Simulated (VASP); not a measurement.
Here is a VASP 6.6.1 calculation.

INCAR

```
SYSTEM = Si3Sn2
PREC = Accurate
ENCUT = 520
EDIFF = 1E-6
ISMEAR = 0
SIGMA = 0.1
LREAL = .False.
LASPH = .True.
NELM = 80
ALGO = Normal
ISIF = 2
LWAVE = .False.
LCHARG = .False.
GGA = PE
NBANDS = 51
```

File KPOINTS:

```
regular mesh
0
Gamma
  6 6 1
  0 0 0
```

POSCAR

```
Si3Sn2
1.0
    3.0714875300      0.0000000000      0.0000000000
   -1.5357437600      2.6599862300      0.0000000000
    0.0000000000      0.0000000000     24.9032476700
Si Sn
6 4
Direct
    0.6666666700      0.3333333300      0.7500000000
    0.6666666700      0.3333333300      0.1500000000
    0.6666666700      0.3333333300      0.3500000000
    0.3333333300      0.6666666700      0.6500000000
    0.3333333300      0.6666666700      0.8500000000
    0.3333333300      0.6666666700      0.2500000000
    0.6666666700      0.3333333300      0.9500000000
    0.6666666700      0.3333333300      0.5500000000
    0.3333333300      0.6666666700      0.0500000000
    0.3333333300      0.6666666700      0.4500000000
```

Potentials or basis: VASP PAW PBE potentials, release 64 (Si, Sn_d).

Launch:

```console
$ cat potpaw_PBE.64/Si/POTCAR potpaw_PBE.64/Sn_d/POTCAR > POTCAR
$ mpirun -np 1 vasp_std > vasp.out
```

Q: Estimate the largest force.

A: 1.633 eV/Å.

Q: Estimate the band gap on the k mesh.

A: Zero (bands 40 and 41 overlap by 7.75 eV).

Q: Estimate the pressure.

A: 2.3 GPa.

Forces in eV/Å, atoms in the order of the input:
```
Si   0.000  0.000  0.000
Si   0.000  0.000  0.870
Si   0.000  0.000 -0.870
Si   0.000  0.000  0.870
Si   0.000  0.000 -0.870
Si   0.000  0.000  0.000
Sn   0.000  0.000 -1.633
Sn   0.000  0.000  1.633
Sn   0.000  0.000  1.633
Sn   0.000  0.000 -1.633
```

Caveat: the k points lie up to 0.39 Å⁻¹ apart, too coarse for converged energies and pressures of a metal; spin-orbit coupling is left out, which moves the levels of the heavy elements; forces of over 1 eV/Å act on the atoms, so gaps and moduli don't describe the material at rest.

Timing: the PBE single point behind this (10 atoms in its input) took 58 s of wall time on one MPI rank of Intel Xeon 6975P-C (Granite Rapids). The host was shared with other jobs.
